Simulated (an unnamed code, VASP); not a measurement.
## One calculation of MgO, two programs

```
Mg O
1.0
     0.00000    2.44686    2.44686
     2.44686    0.00000    2.44686
     2.44686    2.44686    0.00000
Mg O
1 1
Direct
  0.00000 0.00000 0.00000
  0.75000 0.75000 0.75000
```

Change from the starting cell: species swapped into the CdTe type (F-43m, No. 216).

Alike in both runs: task relaxation of cell and atoms; functional PBE; k mesh 6 × 6 × 6; occupations gaussian, width 0.1 eV; no spin polarisation.

|  | VASP | unnamed code |
| --- | --- | --- |
| version | VASP 6.6.1 | unnamed code |
| potentials or method | VASP PAW PBE potentials, release 64 (Mg, O), cutoff 600 eV | scalar-relativistic, plane waves, PAW |
| valence electrons in the cell | 8 | 16 |

```tsv
	VASP	unnamed code	unnamed code less VASP
gap on the k mesh at the Fermi level, each at its own relaxed structure (eV)	3.50	3.48	-0.018
relaxed volume (Å³/atom)	12.19	12.27	+0.072
relaxed cell length with the largest relative difference (Å)	3.255	3.262	+0.0064
```

VASP's potentials hold 8 valence electrons a cell and the unnamed code's 16, so a difference there can come from the potentials and not from the codes.

Noted on VASP's run: the volume moved by over 15 %.

How long it took:

|  | VASP | unnamed code |
| --- | --- | --- |
| wall time | not given | 4.7 s |
| run on | 1 core | 1 thread |
| processor | Intel Xeon 8259CL | Arm Neoverse V2 |
| launch command | `mpirun -np 1 vasp_std > vasp.out` | `dft run input.yaml --threads 1 --pin off --max-ram 2560MiB --backend cpu --events-out ev --progress --plain --runs-dir out` |

Each time is that of a single run on a shared host, so it is rough. The unnamed code's time covers its whole relaxation, of 7 steps. The unnamed code was a development build.
